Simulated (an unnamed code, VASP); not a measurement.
# Two plane-wave programs on AlC

```
Al C
1.0
     2.71811    0.00000    0.00000
     0.00000    2.71811    0.00000
     0.00000    0.00000    7.61260
Al C
2 2
Direct
  0.00000 0.50000 0.88349
  0.50000 0.00000 0.11651
  0.00000 0.50000 0.37325
  0.50000 0.00000 0.62675
```

Change from the starting cell: species swapped into the TiAg type (P4/nmm, No. 129).

Alike in both runs: task relaxation of cell and atoms; functional PBE; k mesh 6 × 6 × 2; occupations gaussian, width 0.1 eV; no spin polarisation.

|  | VASP | unnamed code |
| --- | --- | --- |
| version | VASP 6.6.1 | unnamed code |
| potentials or method | VASP PAW PBE potentials, release 64 (Al, C), cutoff 600 eV | scalar-relativistic, plane waves, PAW |
| valence electrons in the cell | 14 | 14 |

```csv
,VASP,unnamed code,unnamed code less VASP
"gap on the k mesh at the Fermi level, each at its own relaxed structure (eV)",none,none,-
relaxed volume (Å³/atom),9.75,9.78,+0.023
relaxed cell length with the largest relative difference (Å),3.043,3.046,+0.0029
```

A gap of «none» marks a metal or a gap that the smearing closes.

The k mesh is coarse, so the values compare programs but aren't converged. Noted on VASP's run: the volume moved by over 15 %.

Time and hardware:

|  | VASP | unnamed code |
| --- | --- | --- |
| wall time | not given | 16 s |
| run on | 1 core | 1 thread |
| processor | Intel Xeon 8259CL | Arm Neoverse V2 |
| launch command | `mpirun -np 1 vasp_std > vasp.out` | `dft run input.yaml --threads 1 --pin off --max-ram 2560MiB --backend cpu --events-out ev --progress --plain --runs-dir out` |

Each time is that of a single run on a shared host, so it is rough. The unnamed code's time covers its whole relaxation, of 17 steps. The unnamed code was a development build. These times show the scale of the cost.
